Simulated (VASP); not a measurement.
Input of a VASP 6.6.1 run:

Contents of INCAR:

```
SYSTEM = SnSeS
PREC = Accurate ; ENCUT = 400
EDIFF = 1E-6 ; ISMEAR = 0
SIGMA = 0.02 ; LREAL = .False.
LASPH = .True. ; NELM = 120
ALGO = Normal ; ISIF = 2
LWAVE = .False. ; LCHARG = .True.
LDIPOL = .True. ; IDIPOL = 3
DIPOL = 0.5 0.5 0.500 ; GGA = PE
IVDW = 12 ; LELF = .True.
LVHAR = .True. ; LVACPOTAV = .True.
NBANDS = 20 ; GGA_COMPAT = .False.
NELMDL = -8
```

File KPOINTS:

```
regular mesh
0
Gamma
  9 9 1
  0 0 0
```

File POSCAR:

```
SnSeS
1.0
    3.8200227784      0.0000000000      0.0000000000
   -1.9100113892      3.2433693815      0.0000000000
    0.0000000000      0.0000000000     32.0000000000
Sn S Se
1 1 1
Direct
    0.0001560452      0.0003120905      0.5016396483
    0.3334855260      0.6669710520      0.5469778382
    0.6663584288      0.3327168576      0.4513825135
```

Potentials or basis: VASP PAW PBE potentials, release 64 (Sn_d, S, Se).

Command:

```console
$ cat potpaw_PBE.64/Sn_d/POTCAR potpaw_PBE.64/S/POTCAR potpaw_PBE.64/Se/POTCAR > POTCAR
$ mpirun -np 1 vasp_std > vasp.out
```

(1) What does it give for the largest force?

(2) Estimate the band gap on the k mesh.

(3) What does it give for the dispersion energy per atom?

(4) What does it give for the ionisation potential of the upper face?

## Answers

(1) 0.013 eV/Å.

(2) 0.91 eV (least direct gap 1.43 eV).

(3) -0.238 eV.

(4) 6.36 eV.

Caveat: the cell differs from its parent crystal (strain along x +0.020, then relaxed in part); spin-orbit coupling is left out, which moves the levels of the heavy elements.

The PBE+D3(BJ) single point behind this (3 atoms in its input) took 5.3 min of wall time on one MPI rank of Intel Xeon (Emerald Rapids). The host was shared with other jobs, which can slow a run.
